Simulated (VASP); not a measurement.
AlCu3, 4 atoms in the cell. The structure is cubic, space group Fm-3m (No. 225). The conventional cell has a = 5.847 Å, b = 5.847 Å, c = 5.847 Å, α = 90.00°, β = 90.00°, γ = 90.00°. Within 3.3 Å of Al (site symmetry m-3m) lie 14 Cu at 2.53 to 2.92 Å. Within 3.3 Å of Cu (site symmetry m-3m) lie 8 Cu at 2.53 Å and 6 Al at 2.92 Å. Cu (site symmetry -43m) has 4 Al at 2.53 Å and 10 Cu at 2.53 to 2.92 Å within 3.3 Å. 

| Property | Result |
| --- | --- |
| Program | VASP 6.6.1 |
| Task | single point |
| Functional | LDA |
| Potentials or basis | VASP PAW LDA potentials, release 64 (Al, Cu) |
| Cutoff | 520 eV |
| k mesh | 14 × 14 × 14 |
| Occupations | gaussian, width 0.15 eV |
| Spin | no spin polarisation |
| Dipole correction | no |
| Further INCAR settings | ALGO = Fast; EDIFF = 1e-06; NBANDS = 26 |

Potentials or basis: VASP PAW LDA potentials, release 64 (Al, Cu).

Command:

```bash
$ cat potpaw_LDA.64/Al/POTCAR potpaw_LDA.64/Cu/POTCAR > POTCAR
$ mpirun -np 1 vasp_std > vasp.out
```

Hardware: 1 thread of AMD EPYC 7R13 Processor (Zen 3), with other jobs on the host.

**Question.** How long does it take, and how much memory?

**Answer.** Run time: 2.9 min on 1 thread of AMD EPYC 7R13 Processor (Zen 3), on a shared host, peak memory 0.2 GiB. Counts: scf iterations 16, k points 104.
